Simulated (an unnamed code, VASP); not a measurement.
Two plane-wave programs on MgCd2TeSe2

```
Mg Cd Te Se
1.0
     4.61912    0.00000    0.00000
     0.00000    4.61912    0.00000
     0.00000    0.00000    8.98563
Mg Cd Te Se
1 2 1 2
Direct
  0.50000 0.50000 0.50000
  0.00000 0.00000 0.23770
  0.00000 0.00000 0.76230
  0.00000 0.00000 0.00000
  0.50000 0.50000 0.00000
  0.00000 0.00000 0.50000
```

Alike in both runs: task relaxation of cell and atoms; functional PBE; k mesh 4 × 4 × 2; occupations gaussian, width 0.1 eV; no spin polarisation.

```csv
,VASP,unnamed code
version,VASP 6.6.1,unnamed code
potentials or method,"VASP PAW PBE potentials, release 64 (Mg, Cd, Te, Se)","scalar-relativistic, plane waves, PAW"
plane-wave cutoff (eV),600,420
valence electrons in the cell,44,98
```

|  | VASP | unnamed code | unnamed code less VASP |
| --- | --- | --- | --- |
| gap on the k mesh at the Fermi level, each at its own relaxed structure (eV) | none | none | - |
| relaxed volume (Å³/atom) | 32.42 | 32.51 | +0.091 |
| relaxed length of the cell vector where the two differ most in proportion (Å) | 4.002 | 4.009 | +0.0077 |

A gap of «none» marks a metal or a gap that the smearing closes. VASP's potentials hold 44 valence electrons a cell and the unnamed code's 98, so a difference there can come from the potentials and not from the codes.

Neither program's run includes spin-orbit coupling.

Run times:

- unnamed code: 106 s of wall time on 1 thread of an Arm Neoverse V2, started by `dft run input.yaml --threads 1 --pin off --max-ram 2560MiB --backend cpu --events-out ev --progress --plain --runs-dir out`.

Each time is that of a single run on a shared host, so it is rough. The unnamed code's time covers its whole relaxation, of 13 steps. The unnamed code was a development build.
